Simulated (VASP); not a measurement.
Here is a VASP 6.6.1 calculation.

Contents of POSCAR:

```
In
1.0
    6.2457510000      0.0000000000      0.0000000000
    0.0000000000      4.8726340000      0.0000000000
   -2.2629370000      0.0000000000     10.8443710000
In
16
Direct
    0.0314000000      0.2500000000      0.6210000000
    0.9686000000      0.7500000000      0.3790000000
    0.6605000000      0.2500000000      0.4569000000
    0.3395000000      0.7500000000      0.5431000000
    0.3275000000      0.2500000000      0.9302000000
    0.6725000000      0.7500000000      0.0698000000
    0.3390000000      0.2500000000      0.1565000000
    0.6610000000      0.7500000000      0.8435000000
    0.4719000000      0.2500000000      0.6503000000
    0.5281000000      0.7500000000      0.3497000000
    0.1345000000      0.2500000000      0.3406000000
    0.8655000000      0.7500000000      0.6594000000
    0.7704000000      0.2500000000      0.1717000000
    0.2296000000      0.7500000000      0.8283000000
    0.8707000000      0.2500000000      0.8958000000
    0.1293000000      0.7500000000      0.1042000000
```

Contents of INCAR.step1:

```
SYSTEM = In
PREC = Accurate
ENCUT = 520
ISMEAR = 0
SIGMA = 0.0257
LREAL = Auto
LASPH = .True.
NELM = 100
NBANDS = 118
GGA = PE
ALGO = Normal
EDIFF = 1E-4
LWAVE = .True.
LCHARG = .False.
KPAR = 2
```

INCAR.step2

```
SYSTEM = In
PREC = Accurate
ENCUT = 520
EDIFF = 1E-6
ISMEAR = 0
SIGMA = 0.0257
LREAL = Auto
LASPH = .True.
NELM = 100
ALGO = Normal
ISIF = 2
LWAVE = .False.
LCHARG = .True.
METAGGA = R2SCAN
LMIXTAU = .True.
LVHAR = .True.
NBANDS = 118
ISTART = 1
KPAR = 2
```

KPOINTS

```
Automatic mesh
0
Gamma
  4 5 3
  0 0 0
```

Potentials or basis: VASP PAW PBE potentials, release 64 (In_d).

Run with:

```sh
$ cat potpaw_PBE.64/In_d/POTCAR > POTCAR
$ cp INCAR.step1 INCAR
$ mpirun -np 2 vasp_std > vasp.out
$ cp INCAR.step2 INCAR
$ mpirun -np 2 vasp_std > vasp.out
```

(1) What does it give for the band gap on the k mesh?

(2) Estimate the largest force.

Results:

(1) zero (bands 104 and 105 overlap by 1.33 eV).

(2) 2.343 eV/Å.

Caveat: the PAW data sets were made with another functional, which shifts forces and pressure a little; spin-orbit coupling is left out, which moves the levels of the heavy elements.

Cost: the r2SCAN single point behind this (16 atoms in its input) took 22 min of wall time on 2 MPI ranks of AMD EPYC 9R45 (Zen 5). The host was shared with other jobs, which can slow a run.
